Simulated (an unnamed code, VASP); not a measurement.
## One calculation of Si, two programs

```
Si
1.0
     0.00000    2.70073    2.70073
     2.70073    0.00000    2.70073
     2.70073    2.70073    0.00000
Si
2
Direct
  0.00000 0.00000 0.00000
  0.25000 0.25000 0.25000
```

Alike in both runs: functional LDA; k mesh 12 × 12 × 12; occupations gaussian, width 0.02 eV; no spin polarisation.

The unnamed code relaxed the structure, and its values are those at the end. VASP's run is a single point on that final structure, the one shown.

```csv
,VASP,unnamed code
version,VASP 6.6.1,unnamed code
potentials or method,"VASP PAW LDA potentials, release 64 (Si)","scalar-relativistic, plane waves, PAW"
plane-wave cutoff (eV),500,420
valence electrons in the cell,8,8
```

|  | VASP | unnamed code | unnamed code less VASP |
| --- | --- | --- | --- |
| gap on the k mesh at the Fermi level (eV) | 0.44 | 0.44 | +0.003 |
| least direct gap on the mesh (eV) | 2.53 | 2.53 | +0.002 |
| pressure (GPa) | 0.1 | 0.0 | -0.06 |

The unnamed code warns that its potentials were made for another functional, while VASP's fit it. LDA's correlation is that of Perdew and Zunger in VASP and of Perdew and Wang (1992) in the unnamed code.

How long it took:

|  | unnamed code | VASP |
| --- | --- | --- |
| wall time | 0.98 s | not given |
| run on | 4 threads | 1 core |
| processor | AMD EPYC 7R43 (Zen 3) | Intel Xeon (Emerald Rapids) |
| launch command | `dft run input.yaml --threads 4 --pin off --max-ram 10240MiB --backend cpu --events-out ev --progress --plain --runs-dir out` | `mpirun -np 1 vasp_std > vasp.out` |

Each run was timed once on a host shared with other jobs, which can slow it. The unnamed code's time covers its whole relaxation, of 2 steps. The unnamed code was a development build.
